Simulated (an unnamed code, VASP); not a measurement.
# SnGe7: VASP beside the unnamed code

```
Sn Ge
1.0
     5.88083    0.00000    0.00000
     0.00000    5.88083    0.00000
     0.00000    0.00000    5.88083
Sn Ge
1 7
Direct
  0.00000 0.00000 0.00000
  0.25826 0.25826 0.25826
  0.00000 0.50000 0.50000
  0.50000 0.50000 0.00000
  0.50000 0.00000 0.50000
  0.74174 0.25826 0.74174
  0.74174 0.74174 0.25826
  0.25826 0.74174 0.74174
```

Change from the starting cell: species swapped into the Si7Ge type (P-43m, No. 215).

Alike in both runs: functional PBE; k mesh 6 × 6 × 6; occupations gaussian, width 0.1 eV; no spin polarisation.

The unnamed code relaxed the structure, and its values are those at the end. VASP's run is a single point on that final structure, the one shown.

```csv
,VASP,unnamed code
version,VASP 6.6.1,unnamed code
potentials or method,"VASP PAW PBE potentials, release 64 (Sn_d, Ge_d)","scalar-relativistic, plane waves, PAW"
plane-wave cutoff (eV),520,420
valence electrons in the cell,112,112
```

|  | VASP | unnamed code | unnamed code less VASP |
| --- | --- | --- | --- |
| gap on the k mesh at the Fermi level (eV) | none | none | - |
| pressure (GPa) | 0.0 | 0.0 | +0.02 |

A gap of «none» marks a metal or a gap that the smearing closes.

Run times:

- unnamed code: 108 s of wall time on 1 thread of an Intel Xeon at 2.7 GHz, started by `dft run input.yaml --threads 1 --pin off --max-ram 2560MiB --backend cpu --events-out ev --progress --plain --runs-dir out`.

Each time is that of a single run on a host shared with other jobs, which can slow it. The unnamed code's time covers its whole relaxation, of 5 steps. The unnamed code was a development build.
